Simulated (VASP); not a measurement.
# MgSiH2O4: single point with PBE

Crystal: MgSiH2O4.

```
CELL_PARAMETERS angstrom
4.35343 0.00000 -0.00189
0.00000 2.85989 0.00000
-0.28316 0.00000 4.80378
ATOMIC_POSITIONS crystal
Mg 0.50198 0.50000 0.47188
Si 0.00173 0.00000 0.00563
H 0.97461 0.00000 0.52383
H 0.45790 0.50000 0.96730
O 0.22995 0.00000 0.30571
O 0.24757 0.50000 0.85590
O 0.80142 0.00000 0.66127
O 0.77634 0.50000 0.10829
```

| Property | Result |
| --- | --- |
| Program | VASP 6.6.1 |
| Task | single point |
| Functional | PBE |
| Potentials or basis | VASP PAW PBE potentials, release 64 (Mg_sv, Si, H, O) |
| Cutoff | 840 eV |
| k mesh | 6 × 8 × 6 |
| Occupations | gaussian, width 0.02 eV |
| Spin | no spin polarisation |
| Dipole correction | no |
| Further INCAR settings | ALGO = Normal; EDIFF = 1e-06; NBANDS = 30 |

```
Pressure               : 0.2 GPa
Largest force          : 0.080 eV/Å
Band gap on the k mesh : 4.75 eV (least direct gap 4.77 eV)
```

Forces on the atoms (eV/Å):
```
Mg   0.002  0.000  0.014
Si  -0.021  0.000 -0.043
H    0.055  0.000 -0.049
H    0.073  0.000  0.032
O   -0.011  0.000  0.017
O   -0.046  0.000 -0.007
O   -0.021  0.000  0.039
O   -0.031  0.000 -0.003
```

Stress tensor (GPa, compression positive):
```
0.23 0.00 0.10
0.00 0.15 0.00
0.10 0.00 0.13
```

Levels at points of the mesh, in eV from the valence-band top:
```csv
k point,band 17,band 18,band 19,band 20,band 21,band 22,band 23,band 24
"(0.00, 0.00, 0.00)",-0.78,-0.68,-0.16,-0.02,4.75,7.55,8.94,11.05
"(0.50, 0.00, 0.00)",-0.90,-0.82,-0.68,-0.09,6.50,7.45,8.86,9.30
"(0.00, 0.50, 0.00)",-3.06,-1.80,-0.89,-0.76,8.10,9.87,10.75,11.37
"(0.50, 0.50, 0.00)",-1.90,-1.89,-0.88,-0.50,8.64,10.22,10.72,11.49
"(0.00, 0.00, 0.50)",-1.89,-0.95,-0.33,0.00,6.69,7.71,9.54,10.27
"(0.50, 0.00, 0.50)",-1.90,-1.02,-0.40,-0.11,7.11,7.56,9.55,10.33
"(0.00, 0.50, 0.50)",-1.88,-1.62,-0.82,-0.34,7.28,8.89,10.21,10.50
"(0.50, 0.50, 0.50)",-1.71,-1.46,-0.82,-0.67,7.31,9.75,10.03,10.32
```

Wall time 5.3 min on 1 thread of Intel(R) Xeon(R) Platinum 8175M CPU @ 2.50GHz (Skylake/Cascade Lake), with other jobs on the host, peak memory 0.46 GiB.

A k mesh can miss the band edges.
